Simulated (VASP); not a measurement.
# MoP (P-6m2) in VASP: further runs

Runs on MoP. Level: PBEsol. Tasks: elastic constants.

Program: VASP 6.6.1. These are calculated values, not measurements. Logs are shortened: lines on timing, memory, paths and dates and some standing lists are left out, and cuts for length are marked.

### Step 1. The cell of the first run

The structure is hexagonal, space group P-6m2 (No. 187). Conventional cell: a = 3.134 Å, b = 3.134 Å, c = 3.140 Å, α = 90.00°, β = 90.00°, γ = 120.00°. Within 3.2 Å of Mo (site symmetry -6m2) lie 6 P at 2.40 Å and 8 Mo at 3.13 to 3.14 Å. P (site symmetry -6m2) has 6 Mo at 2.40 Å and 8 P at 3.13 to 3.14 Å within 3.2 Å.

### Step 2. Elastic constants, PBEsol

The input, INCAR:

```
SYSTEM = MoP
  PREC = Accurate
  ENCUT = 500
  EDIFF = 1E-8
  ISMEAR = -1
  SIGMA = 0.08
  LREAL = .FALSE.
  LASPH = .TRUE.
  NELM = 120
  ALGO = Normal
  ISIF = 3
  LWAVE = .FALSE.
  LCHARG = .FALSE.
  GGA = PS
  NBANDS = 16
  IBRION = 6
  NFREE = 2
  POTIM = 0.015
  NSW = 1
  GGA_COMPAT = .FALSE.
```

The input, KPOINTS:

```
Automatic mesh
0
G
  18 18 16
  0 0 0
```

The input, POSCAR:

```
MoP
1.0
    3.1337354534      0.0000000000      0.0000000000
   -1.5668677267      2.7138945114      0.0000000000
    0.0000000000      0.0000000000      3.1395809267
Mo P
1 1
Direct
    0.0000000000      0.0000000000      0.0000000000
    0.3333333333      0.6666666667      0.5000000000
```

Potentials or basis: VASP PAW PBE potentials, release 64 (Mo_sv, P).

Run with:

```
$ cat potpaw_PBE.64/Mo_sv/POTCAR potpaw_PBE.64/P/POTCAR > POTCAR
$ mpirun -np 1 vasp_std > vasp.out
```

OUTCAR:

```text
SYSTEM = MoP
   PREC = Accurate
   ENCUT = 500
   EDIFF = 1E-8
   ISMEAR = -1
   LREAL = .FALSE.
   LASPH = .TRUE.
   NELM = 120
   ISIF = 3
   GGA = PS
   IBRION = 6
   NFREE = 2
   POTIM = 0.015
   NSW = 1

 ion  position               nearest neighbor table
   1  0.000  0.000  0.000-   2 2.40   2 2.40   2 2.40   2 2.40   2 2.40   2 2.40
   2  0.333  0.667  0.500-   1 2.40   1 2.40   1 2.40   1 2.40   1 2.40   1 2.40

  LATTYP: Found a hexagonal cell.
 ALAT       =     3.1337354534
 C/A-ratio  =     1.0018653372

  Lattice vectors:

 A1 = (   3.1337354534,   0.0000000000,   0.0000000000)
 A2 = (  -1.5668677267,   2.7138945114,   0.0000000000)
 A3 = (   0.0000000000,   0.0000000000,   3.1395809267)

Analysis of symmetry for initial positions (statically):
=====================================================================
 Subroutine PRICEL returns:
 Original cell was already a primitive cell.

 Routine SETGRP: Setting up the symmetry group for a
 hexagonal supercell.

 Subroutine GETGRP returns: Found 12 space group operations
 (whereof 12 operations were pure point group operations)
 out of a pool of 24 trial point group operations.

The static configuration has the point symmetry D_3h.

Analysis of symmetry for dynamics (positions and initial velocities):
=====================================================================
 Subroutine PRICEL returns:
 Original cell was already a primitive cell.

 Routine SETGRP: Setting up the symmetry group for a
 hexagonal supercell.

 Subroutine GETGRP returns: Found 12 space group operations
 (whereof 12 operations were pure point group operations)
 out of a pool of 24 trial point group operations.

The dynamic configuration has the point symmetry D_3h.

[... 346 lines left out ...]
 k-point     1 :       0.0000    0.0000    0.0000
  band No.  band energies     occupation
      1     -48.0709      2.00000
      2     -22.2930      2.00000
      3     -22.0232      2.00000
      4     -22.0232      2.00000
      5      -1.4598      2.00000
      6       8.2796      2.00000
[... 433 lines left out ...]
      3     -22.2271      2.00000
      4     -22.1621      2.00000
      5       1.4735      2.00000
      6       5.5354      2.00000
[... 8 lines left out ...]
     15      22.6518      0.00000
     16      25.0594      0.00000

 [... further k-points ...]

------------------------ aborting loop because EDIFF is reached ----------------------------------------

  FORCE on cell =-STRESS in cart. coord.  units (eV):
  Direction    XX          YY          ZZ          XY          YZ          ZX
  --------------------------------------------------------------------------------------
  -------------------------------------------------------------------------------------
  Total        2.5725970      2.5725970      2.5881877      0.0000000      0.0000000      0.0000000
  in kB      154.3673228    154.3673228    155.3028292      0.0000000      0.0000000      0.0000000
  external PRESSURE =     154.6791582 kB  Pullay stress =       0.0000000 kB
[... 17 lines left out ...]
  FREE ENERGIE OF THE ION-ELECTRON SYSTEM (eV)
  ---------------------------------------------------
  free  energy   TOTEN  =       -18.9837910615 eV

  energy  without entropy=      -18.9685705605  energy(sigma->0) =      -18.97618081

 INTERNAL STRAIN TENSORS FROM STRAINED CELLS
 ============================================

 INTERNAL STRAIN TENSOR FOR ION    1 for displacements in x,y,z  (eV/Angst):
          X           Y           Z          XY          YZ          ZX
  --------------------------------------------------------------------------------
  x     0.00000    -0.00000    -0.00000   -10.12690     0.00000    -0.00000
  y   -10.13888    10.14188     0.00000    -0.00006     0.00007    -0.00008
  z     0.00000     0.00000     0.00000     0.00000     0.00302     0.00000

 INTERNAL STRAIN TENSORS FROM DISPLACED ATOMS
 ============================================

 INTERNAL STRAIN TENSOR FOR ION    1 for displacements in x,y,z  (eV/Angst):
          X           Y           Z          XY          YZ          ZX
  --------------------------------------------------------------------------------
  x     0.00000     0.00000     0.00000   -10.12959     0.00000     0.00000
  y   -10.12959    10.12959     0.00000     0.00000     0.00000     0.00000
  z     0.00000     0.00000     0.00000     0.00000     0.00000     0.00000

 INTERNAL STRAIN TENSOR FOR ION    2 for displacements in x,y,z  (eV/Angst):
          X           Y           Z          XY          YZ          ZX
  --------------------------------------------------------------------------------
  x     0.00000    -0.00000     0.00000    10.12842     0.00000     0.00000
  y    10.12842   -10.12842     0.00000     0.00000     0.00000     0.00000
  z     0.00000     0.00000     0.00000     0.00000     0.00000     0.00000

 Eigenvectors and eigenvalues of the dynamical matrix
 ----------------------------------------------------

   1 f  =   13.708387 THz    86.132333 2PiTHz  457.262558 cm-1    56.693306 meV
             X         Y         Z           dx          dy          dz
      0.000000  0.000000  0.000000     0.000000    0.000000   -0.494066
     -0.000000  1.809263  1.569790     0.000000    0.000000    0.869424
[... 21 lines left out ...]
   6 f/i=    0.001030 THz     0.006472 2PiTHz    0.034356 cm-1     0.004260 meV
             X         Y         Z           dx          dy          dz
      0.000000  0.000000  0.000000    -0.852081   -0.172733   -0.000000
     -0.000000  1.809263  1.569790    -0.484237   -0.098164   -0.000000

--------------------------------------------------------------------------------------------------------

 ELASTIC MODULI CONTR FROM IONIC RELAXATION (kBar)
 Direction    XX          YY          ZZ          XY          YZ          ZX
 --------------------------------------------------------------------------------
 XX        -367.4038    367.4038      0.0000      0.0000      0.0000      0.0000
 YY         367.4038   -367.4038      0.0000     -0.0000      0.0000      0.0000
 ZZ           0.0000      0.0000      0.0000      0.0000      0.0000      0.0000
 XY           0.0000     -0.0000      0.0000   -367.4038      0.0000      0.0000
 YZ           0.0000      0.0000      0.0000      0.0000      0.0000      0.0000
 ZX           0.0000      0.0000      0.0000      0.0000      0.0000      0.0000
 --------------------------------------------------------------------------------

 TOTAL ELASTIC MODULI (kBar)
 Direction    XX          YY          ZZ          XY          YZ          ZX
 --------------------------------------------------------------------------------
 XX        4254.0260   1707.7591   2094.7432      0.0000      0.0000      0.0000
 YY        1707.7591   4254.0260   2094.7432     -0.0000      0.0000      0.0000
 ZZ        2094.7432   2094.7432   5967.3044      0.0000      0.0000      0.0000
 XY           0.0000     -0.0000      0.0000   1273.1335      0.0000      0.0000
 YZ          -0.0000      0.0000      0.0000      0.0000   2247.1726      0.0000
 ZX           0.0000     -0.0000      0.0000      0.0000      0.0000   2247.1724
 --------------------------------------------------------------------------------
```

It took 41 min on 1 thread of AMD EPYC 9R45 (Zen 5), shared host; peak memory 0.97 GiB.

Results:

```yaml
Voigt_bulk_modulus: 307 GPa
Highest_phonon_frequency_at_Γ: 457 cm⁻¹
```

Phonon frequencies in cm⁻¹ (negative: imaginary):
```csv
q point,frequencies
"(0.000, 0.000, 0.000)",0 0 0 441 441 457
```

Elastic tensor in Voigt notation (GPa, in the Cartesian axes of the cell as first typed):
```
441 186 225   0   0   0
186 441 225   0   0   0
225 225 612   0   0   0
  0   0   0 225   0   0
  0   0   0   0 225   0
  0   0   0   0   0 127
```

Clamped-ion elastic tensor (GPa):
```
478 149 225   0   0   0
149 478 225   0   0   0
225 225 612   0   0   0
  0   0   0 225   0   0
  0   0   0   0 225   0
  0   0   0   0   0 164
```

Note on the elastic constants: the cell is under a pressure of 15.4 GPa, the mean of the first three numbers on OUTCAR's first "in kB" line. That line isn't among those quoted here. By the convention of its IBRION = 6 tables, VASP leaves the pressure out of the nine constants of the upper-left block (C11, C12, …, C33). The slopes of stress against strain, which give the moduli and decide stability, include it. So 15.4 GPa was added to those nine, and the others, such as C44, are unchanged. That makes C11 441 GPa in place of 425, and the Voigt bulk modulus 307 GPa in place of 292. The table in the OUTCAR excerpt is as VASP printed it.

Caveat: the cell is under stress, which shifts elastic constants; the PAW data sets were made with another functional, which shifts forces and pressure a little.

### Step 3. Elastic constants, PBEsol

This run uses another cell than the first one, of 14.01 Å³/atom.

The input, INCAR:

```
SYSTEM = MoP
  PREC = Accurate
  ENCUT = 500
  EDIFF = 1E-8
  ISMEAR = -1
  SIGMA = 0.08
  LREAL = .False.
  LASPH = .True.
  NELM = 120
  ALGO = Normal
  ISIF = 3
  LWAVE = .False.
  LCHARG = .False.
  GGA = PS
  NBANDS = 16
  IBRION = 6
  NFREE = 2
  POTIM = 0.015
  NSW = 1
  GGA_COMPAT = .False.
```

The input, KPOINTS:

```
Automatic mesh
0
Gamma
  18 18 16
  0 0 0
```

The input, POSCAR:

```
MoP
1.0
    3.1962911410      0.0000000000      0.0000000000
   -1.5981455705      2.7680693260      0.0000000000
    0.0000000000      0.0000000000      3.1678695501
Mo P
1 1
Direct
    0.0000000000      0.0000000000      0.0000000000
    0.3333333333      0.6666666667      0.5000000000
```

Potentials or basis: VASP PAW PBE potentials, release 64 (Mo_sv, P).

Run with:

```
$ cat potpaw_PBE.64/Mo_sv/POTCAR potpaw_PBE.64/P/POTCAR > POTCAR
$ mpirun -np 1 vasp_std > vasp.out
```

It took 46 min on 1 thread of AMD EPYC 9R45 (Zen 5), shared host; peak memory 1 GiB.

Results (log left out):

```
Voigt bulk modulus            : 252 GPa
Highest phonon frequency at Γ : 417 cm⁻¹
```

Phonon frequencies in cm⁻¹ (negative: imaginary):
| q point | frequencies |
| --- | --- |
| (0.000, 0.000, 0.000) | 0 0 0 415 415 417 |

Elastic tensor in Voigt notation (GPa, in the Cartesian axes of the cell as first typed):
```
375 141 177   0   0   0
141 375 177   0   0   0
177 177 529   0   0   0
  0   0   0 190   0   0
  0   0   0   0 190   0
  0   0   0   0   0 117
```

Clamped-ion elastic tensor (GPa):
```
401 115 177   0   0   0
115 401 177   0   0   0
177 177 529   0   0   0
  0   0   0 190   0   0
  0   0   0   0 190   0
  0   0   0   0   0 143
```

Note on the elastic constants: here the cell is under a pressure of 2.4 GPa, so 2.4 GPa was added to the nine constants of the upper-left block (C11, C12, …, C33). That makes C11 375 GPa in place of 372, and the Voigt bulk modulus 252 GPa in place of 250.

Caveat: the cell is under stress, which shifts elastic constants; the PAW data sets were made with another functional, which shifts forces and pressure a little.

### Step 4. Elastic constants, PBEsol

This run uses another cell than the first one, of 13.59 Å³/atom.

The input, INCAR:

```
SYSTEM = MoP
ALGO = Normal ; EDIFF = 1E-8
ENCUT = 500 ; GGA = PS
GGA_COMPAT = .FALSE. ; IBRION = 6
ISIF = 3 ; ISMEAR = -1
LASPH = .TRUE. ; LCHARG = .FALSE.
LREAL = .FALSE. ; LWAVE = .FALSE.
NELM = 120 ; NFREE = 2
NSW = 1 ; POTIM = 0.015
PREC = Accurate ; SIGMA = 0.08
```

The input, KPOINTS:

```
k-points
0
G
  18 18 16
  0 0 0
```

The input, POSCAR:

```
MoP
1.0
    3.1562175839      0.0000000000      0.0000000000
   -1.5781087920      2.7333646075      0.0000000000
    0.0000000000      0.0000000000      3.1499318432
Mo P
1 1
Direct
    0.0000000000      0.0000000000      0.0000000000
    0.3333333333      0.6666666667      0.5000000000
```

Run with:

```
$ cat potpaw_PBE.64/Mo_sv/POTCAR potpaw_PBE.64/P/POTCAR > POTCAR
$ mpirun -np 1 vasp_std > vasp.out
```

Wall time 84 min (1 thread of Oxide Virtual Turin-like, shared host); peak memory 0.88 GiB.

The run converged. Its results:

```
Voigt bulk modulus            : 286 GPa
Highest phonon frequency at Γ : 443 cm⁻¹
```

Phonon frequencies in cm⁻¹ (negative: imaginary):
```
              q point        frequencies
(0.000, 0.000, 0.000)  0 0 0 432 432 443
```

Elastic tensor in Voigt notation (GPa, in the Cartesian axes of the cell as first typed):
```
416 169 206   0   0   0
169 416 206   0   0   0
206 206 581   0   0   0
  0   0   0 212   0   0
  0   0   0   0 212   0
  0   0   0   0   0 124
```

Clamped-ion elastic tensor (GPa):
```
449 136 206   0   0   0
136 449 206   0   0   0
206 206 581   0   0   0
  0   0   0 212   0   0
  0   0   0   0 212   0
  0   0   0   0   0 156
```

Note on the elastic constants: here the cell is under a pressure of 10.4 GPa, so 10.4 GPa was added to the nine constants of the upper-left block (C11, C12, …, C33). That makes C11 416 GPa in place of 406, and the Voigt bulk modulus 286 GPa in place of 276.

Caveat: the cell is under stress, which shifts elastic constants; the PAW data sets were made with another functional, which shifts forces and pressure a little.

### Step 5. Elastic constants, PBEsol

This run uses another cell than the first one, of 13.74 Å³/atom.

The input, INCAR:

```
SYSTEM = MoP
PREC = Accurate
ENCUT = 500
EDIFF = 1E-8
ISMEAR = -1
SIGMA = 0.08
LREAL = .False.
LASPH = .True.
NELM = 120
ALGO = Normal
ISIF = 3
LWAVE = .False.
LCHARG = .True.
GGA = PS
IBRION = 6
NFREE = 2
POTIM = 0.015
NSW = 1
GGA_COMPAT = .False.
```

The input, KPOINTS:

```
regular mesh
0
Gamma
  18 18 16
  0 0 0
```

The input, POSCAR:

```
MoP
1.0
    3.1704893380      0.0000000000      0.0000000000
   -1.5852446690      2.7457243092      0.0000000000
    0.0000000000      0.0000000000      3.1564558655
Mo P
1 1
Direct
    0.0000000000      0.0000000000      0.0000000000
    0.3333333333      0.6666666667      0.5000000000
```

Run with:

```
$ cat potpaw_PBE.64/Mo_sv/POTCAR potpaw_PBE.64/P/POTCAR > POTCAR
$ mpirun -np 1 vasp_std > vasp.out
```

It took 69 min on 1 thread of Oxide Virtual Turin-like, shared host; peak memory 0.87 GiB.

The run converged. Its results:

```yaml
Voigt_bulk_modulus: 274 GPa
Highest_phonon_frequency_at_Γ: 434 cm⁻¹
```

Phonon frequencies in cm⁻¹ (negative: imaginary):
| q point | frequencies |
| --- | --- |
| (0.000, 0.000, 0.000) | 0 0 0 426 426 434 |

Elastic tensor in Voigt notation (GPa, in the Cartesian axes of the cell as first typed):
```
401 159 195   0   0   0
159 401 195   0   0   0
195 195 562   0   0   0
  0   0   0 204   0   0
  0   0   0   0 204   0
  0   0   0   0   0 121
```

Clamped-ion elastic tensor (GPa):
```
431 128 195   0   0   0
128 431 195   0   0   0
195 195 562   0   0   0
  0   0   0 204   0   0
  0   0   0   0 204   0
  0   0   0   0   0 151
```

Note on the elastic constants: here the cell is under a pressure of 7.4 GPa, so 7.4 GPa was added to the nine constants of the upper-left block (C11, C12, …, C33). That makes C11 401 GPa in place of 393, and the Voigt bulk modulus 274 GPa in place of 266.

Caveat: the cell is under stress, which shifts elastic constants; the PAW data sets were made with another functional, which shifts forces and pressure a little.
